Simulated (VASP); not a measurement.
# Nb (Im-3m) in VASP: single point with PBEsol

Aim: the single point of Nb with PBEsol.

Everything below comes from runs of VASP 6.6.1. Logs are shortened: lines on timing, memory, paths and dates and some standing lists are left out, and cuts for length are marked.

## (1) The cell of the first run

It takes space group Im-3m (No. 229, cubic). Conventional cell: a = 3.272 Å, b = 3.272 Å, c = 3.272 Å, α = 90.00°, β = 90.00°, γ = 90.00°. Within 3.7 Å of Nb (site symmetry m-3m) lie 14 Nb at 2.83 to 3.27 Å.

## (2) Single point, PBEsol

Contents of INCAR:

```
  ALGO = Normal
  EDIFF = 1E-6
  ENCUT = 500
  GGA = PS
  GGA_COMPAT = F
  ISIF = 2
  ISMEAR = 0
  LASPH = T
  LCHARG = T
  LELF = T
  LREAL = F
  LVHAR = T
  LWAVE = F
  NBANDS = 12
  NELM = 120
  PREC = Accurate
  SIGMA = 0.1
```

Contents of KPOINTS:

```
k-points
0
Gamma
  18 18 18
```

Contents of POSCAR:

```
Nb
1.0
   -1.6362123546      1.6362123546      1.6362123546
    1.6362123546     -1.6362123546      1.6362123546
    1.6362123546      1.6362123546     -1.6362123546
Nb
1
Direct
    0.0000000000      0.0000000000      0.0000000000
```

Potentials or basis: VASP PAW PBE potentials, release 64 (Nb_sv).

The run is started by

```
$ cat potpaw_PBE.64/Nb_sv/POTCAR > POTCAR
$ mpirun -np 1 vasp_std > vasp.out
```

OUTCAR:

```text
EDIFF = 1E-6
   ENCUT = 500
   GGA = PS
   ISIF = 2
   ISMEAR = 0
   LASPH = T
   LREAL = F
   NELM = 120
   PREC = Accurate

 ion  position               nearest neighbor table
   1  0.000  0.000  0.000-

  LATTYP: Found a body centered cubic cell.
 ALAT       =     3.2724247092

  Lattice vectors:

 A1 = (  -1.6362123546,   1.6362123546,   1.6362123546)
 A2 = (   1.6362123546,  -1.6362123546,   1.6362123546)
 A3 = (   1.6362123546,   1.6362123546,  -1.6362123546)

Analysis of symmetry for initial positions (statically):
=====================================================================
 Subroutine PRICEL returns:
 Original cell was already a primitive cell.

 Routine SETGRP: Setting up the symmetry group for a
 body centered cubic supercell.

 Subroutine GETGRP returns: Found 48 space group operations
 (whereof 48 operations were pure point group operations)
 out of a pool of 48 trial point group operations.

The static configuration has the point symmetry O_h .

Analysis of symmetry for dynamics (positions and initial velocities):
=====================================================================
 Subroutine PRICEL returns:
 Original cell was already a primitive cell.

 Routine SETGRP: Setting up the symmetry group for a
 body centered cubic supercell.

 Subroutine GETGRP returns: Found 48 space group operations
 (whereof 48 operations were pure point group operations)
 out of a pool of 48 trial point group operations.

The dynamic configuration has the point symmetry O_h .

 Subroutine INISYM returns: Found 48 space group operations
 (whereof 48 operations are pure point group operations),
 and found     1 'primitive' translations

----------------------------------------------------------------------------------------

                                     Primitive cell

  volume of cell :      17.5218

  direct lattice vectors                    reciprocal lattice vectors
    -1.636212355  1.636212355  1.636212355     0.000000000  0.305583807  0.305583807
     1.636212355 -1.636212355  1.636212355     0.305583807  0.000000000  0.305583807
     1.636212355  1.636212355 -1.636212355     0.305583807  0.305583807  0.000000000

  length of vectors
     2.834002930  2.834002930  2.834002930     0.432160764  0.432160764  0.432160764

  position of ions in fractional coordinates (direct lattice)
     0.000000000  0.000000000  0.000000000

  ion indices of the primitive-cell ions
[... 81 lines left out ...]
   ISYM   =      2    0-nonsym 1-usesym 2-fastsym
   POTIM  = 0.5000    time-step for ionic-motion
   TEBEG  =    0.0;   TEEND  =   0.0 temperature during run
   PSTRESS=    0.0 pullay stress
   NELECT =      13.0000    total number of electrons
   NUPDOWN=      -1.0000    fix difference up-down
   EMIN   =  10.00;   EMAX   =-10.00  energy-range for DOS
   EFERMI =   0.00;   METHOD = LEGACY
   ISMEAR =     0;   SIGMA  =   0.10  broadening in eV -4-tet -1-fermi 0-gaus
   EFERMI_NEDOS =   21; number of points for ismear=-14 and -15
   IALGO  =     38    algorithm
   IMIX   =      4    mixing-type and parameters
     AMIX     =   0.40;   BMIX     =  1.00
     AMIX_MAG =   1.60;   BMIX_MAG =  1.00
  volume/ion in A,a.u.               =      17.52       118.24
  Fermi-wavevector in a.u.,A,eV,Ry     =   1.482050  2.800669 29.884832  2.196473
  Thomas-Fermi vector in A             =   2.595885
   LORBIT       =      0    0 simple, 1 ext, 2 COOP (PROOUT), +10 PAW based schemes
   GGA     = PS    functional components
   LHFCALC =     F    Hartree Fock is set to
   AEXX    =    0.0000 exact exchange contribution
   IVDW    =     0    specifies the selected vdW correction
   LEPSILON=     F    determine dielectric tensor
   LRPA    =     F    only Hartree local field effects (RPA)
 non-spin polarized calculation
 Gauss-broadening in eV      SIGMA  =   0.10
  energy-cutoff  :      500.00
  volume of cell :       17.52
 maximum number of plane-waves:       466
 NGX is ok and might be reduce to    24

 number of electron      13.0000001 magnetization

 Free energy of the ion-electron system (eV)
  ---------------------------------------------------
  ext. energy  EPLUGINS =         0.00000000
  ---------------------------------------------------
  free energy    TOTEN  =       -10.95523283 eV

  energy without entropy =      -10.94736554  energy(sigma->0) =      -10.95129918

 E-fermi :  11.4170     XC(G=0): -12.7733

 val. band max:       11.4146541518   @ k =   0.2778   0.1111   0.0556
 cond. band min:      11.4187300735   @ k =   0.3333   0.1667   0.1667
 fundamental gap:      0.0040759217
 Fermi energy:        11.4169741226

 k-point     1 :       0.0000    0.0000    0.0000
  band No.  band energies     occupation
      1     -42.8045      2.00000
      2     -18.0577      2.00000
      3     -18.0577      2.00000
      4     -18.0577      2.00000
      5       5.4114      2.00000
      6      11.7891      0.00000
      7      11.7891      0.00000
      8      11.7891      0.00000
      9      14.7922      0.00000
     10      14.7922      0.00000
     11      25.7200      0.00000
     12      25.7200      0.00000
[... 331 lines left out ...]
 k-point    24 :       0.3889    0.1111    0.0000
  band No.  band energies     occupation
      1     -42.5278      2.00000
      2     -19.4563      2.00000
      3     -18.5691      2.00000
      4     -18.1373      2.00000
      5       7.9813      2.00000
      6       9.8266      2.00000
      7      12.6242      0.00000
      8      14.6898      0.00000
      9      15.8245      0.00000
     10      18.4316      0.00000
     11      23.6484      0.00000
     12      24.2245      0.00000

 [... further k-points ...]

------------------------ aborting loop because EDIFF is reached ----------------------------------------

  FORCE on cell =-STRESS in cart. coord.  units (eV):
  Direction    XX          YY          ZZ          XY          YZ          ZX
  --------------------------------------------------------------------------------------
  -------------------------------------------------------------------------------------
  Total       -0.0394108     -0.0394108     -0.0394108     -0.0000000     -0.0000000      0.0000000
  in kB       -3.6036878     -3.6036878     -3.6036878     -0.0000000     -0.0000000      0.0000000
  external PRESSURE =      -3.6036878 kB  Pullay stress =       0.0000000 kB

 VOLUME and BASIS-vectors are now :
 -----------------------------------------------------------------------------
  energy-cutoff  :      500.00
  volume of cell :       17.52
      direct lattice vectors                 reciprocal lattice vectors
    -1.636212355  1.636212355  1.636212355     0.000000000  0.305583807  0.305583807
     1.636212355 -1.636212355  1.636212355     0.305583807  0.000000000  0.305583807
     1.636212355  1.636212355 -1.636212355     0.305583807  0.305583807  0.000000000

 POSITION                                       TOTAL-FORCE (eV/Angst)
 -----------------------------------------------------------------------------------
      0.00000      0.00000      0.00000        -0.000000      0.000000      0.000000
 -----------------------------------------------------------------------------------
    total drift:                                0.000000      0.000000     -0.000000

  FREE ENERGIE OF THE ION-ELECTRON SYSTEM (eV)
  ---------------------------------------------------
  free  energy   TOTEN  =       -10.9552328265 eV

  energy  without entropy=      -10.9473655390  energy(sigma->0) =      -10.95129918
```

It took 34 s on 1 thread of Intel Xeon (Emerald Rapids), shared host; peak memory 0.16 GiB.

Results:

- Free energy: -10.9552 eV
- Pressure: -0.4 GPa
- Band gap on the k mesh: zero (an odd number of electrons rules out a gap without spin polarisation)

Levels at points of the mesh, in eV from the Fermi level:
```tsv
k point	band 2	band 3	band 4	band 5	band 6	band 7	band 8	band 9	band 10	band 11
(0.00, 0.00, 0.00)	-29.47	-29.47	-29.47	-6.01	0.37	0.37	0.37	3.38	3.38	14.30
(0.50, 0.00, 0.00)	-30.97	-29.94	-29.49	-3.84	-1.73	2.44	3.43	4.13	6.66	11.72
(0.50, 0.50, 0.50)	-30.49	-30.49	-30.49	-3.88	-3.88	5.85	5.85	5.85	9.30	9.30
```

Caveat: the PAW data sets were made with another functional, which shifts forces and pressure a little.
